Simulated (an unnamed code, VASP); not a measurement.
# Si62As: VASP beside the unnamed code

```xyz
63
Lattice="10.8600 0.0000 0.0000 0.0000 10.8600 0.0000 0.0000 0.0000 10.8600" Properties=species:S:1:pos:R:3 pbc="T T T"
Si    5.4204   -0.0009   -0.0009
Si    6.7792    1.3543    1.3543
Si    8.1571    2.6900    0.0012
Si    9.5413    4.0263    1.3515
Si    8.1571    0.0012    2.6900
Si    9.5413    1.3515    4.0263
Si    2.6888    2.6888    0.0867
Si    4.0662    4.0662    1.3663
Si    5.4320    5.4320    0.0051
Si    6.7877    6.7877    1.3552
Si    8.1399    8.1399   -0.0181
Si    9.5016    9.5016    1.3182
Si    2.6888    0.0867    2.6888
Si    4.0662    1.3663    4.0662
Si    5.4379    2.7188    2.7188
Si    6.7977    4.0718    4.0718
Si    8.1653    5.4161    2.7103
Si    9.5105    6.7866    4.0594
Si    5.4320    0.0051    5.4320
Si    6.7877    1.3552    6.7877
Si    8.1653    2.7103    5.4161
Si    9.5105    4.0594    6.7866
Si    8.1399   -0.0181    8.1399
Si    9.5016    1.3182    9.5016
Si   -0.0009    5.4204   -0.0009
Si    1.3543    6.7792    1.3543
Si    2.6900    8.1571    0.0012
Si    4.0263    9.5413    1.3515
Si    0.0867    2.6888    2.6888
Si    1.3663    4.0662    4.0662
Si    2.7188    5.4379    2.7188
Si    4.0718    6.7977    4.0718
Si    5.4161    8.1653    2.7103
Si    6.7866    9.5105    4.0594
Si   -0.0009   -0.0009    5.4204
Si    1.3543    1.3543    6.7792
Si    2.7188    2.7188    5.4379
Si    4.0718    4.0718    6.7977
Si    5.4326    5.4326    5.4326
Si    6.7846    6.7846    6.7846
Si    8.1395    8.1395    5.4170
Si    9.4942    9.4942    6.7702
Si    2.6900    0.0012    8.1571
Si    4.0263    1.3515    9.5413
Si    5.4161    2.7103    8.1653
Si    6.7866    4.0594    9.5105
Si    8.1395    5.4170    8.1395
Si    9.4942    6.7702    9.4942
Si    0.0012    8.1571    2.6900
Si    1.3515    9.5413    4.0263
Si    0.0051    5.4320    5.4320
Si    1.3552    6.7877    6.7877
Si    2.7103    8.1653    5.4161
Si    4.0594    9.5105    6.7866
Si    0.0012    2.6900    8.1571
Si    1.3515    4.0263    9.5413
Si    2.7103    5.4161    8.1653
Si    4.0594    6.7866    9.5105
Si    5.4170    8.1395    8.1395
Si    6.7702    9.4942    9.4942
Si   -0.0181    8.1399    8.1399
Si    1.3182    9.5016    9.5016
As    0.1500    0.1500    0.1500
```

Alike in both runs: functional PBE; k mesh 1 × 1 × 1; occupations gaussian, width 0.05 eV; collinear spin.

The unnamed code relaxed the structure, and its values are those at the end. VASP's run is a single point on that final structure, the one shown.

```csv
,VASP,unnamed code
version,VASP 6.6.1,unnamed code
potentials or method,"VASP PAW PBE potentials, release 64 (Si, As)","scalar-relativistic, plane waves, PAW"
plane-wave cutoff (eV),520,420
valence electrons in the cell,253,263
```

|  | VASP | unnamed code | unnamed code less VASP |
| --- | --- | --- | --- |
| rms of the force components (eV/Å) | 0.006 | 0.006 | +0.0001 |
| net moment per atom (μB) | 0.02 | 0.02 | 0.000 |

VASP's potentials hold 253 valence electrons a cell and the unnamed code's 263, so a difference there can come from the potentials and not from the codes.

Cost of the runs:

|  | VASP | unnamed code |
| --- | --- | --- |
| wall time | not given | 32 s |
| run on | 1 core | 4 threads |
| processor | AMD EPYC 7R13 (Zen 3) | Arm Neoverse V2 |
| launch command | `mpirun -np 1 vasp_gam > vasp.out` | `dft run input.yaml --threads 4 --pin off --max-ram 10240MiB --backend cpu --events-out ev --progress --plain --runs-dir out` |

Each time is that of a single run on a host shared with other jobs, which can slow it. The unnamed code's time covers its whole relaxation, of 4 steps. The unnamed code was a development build. These times show the scale of the cost.
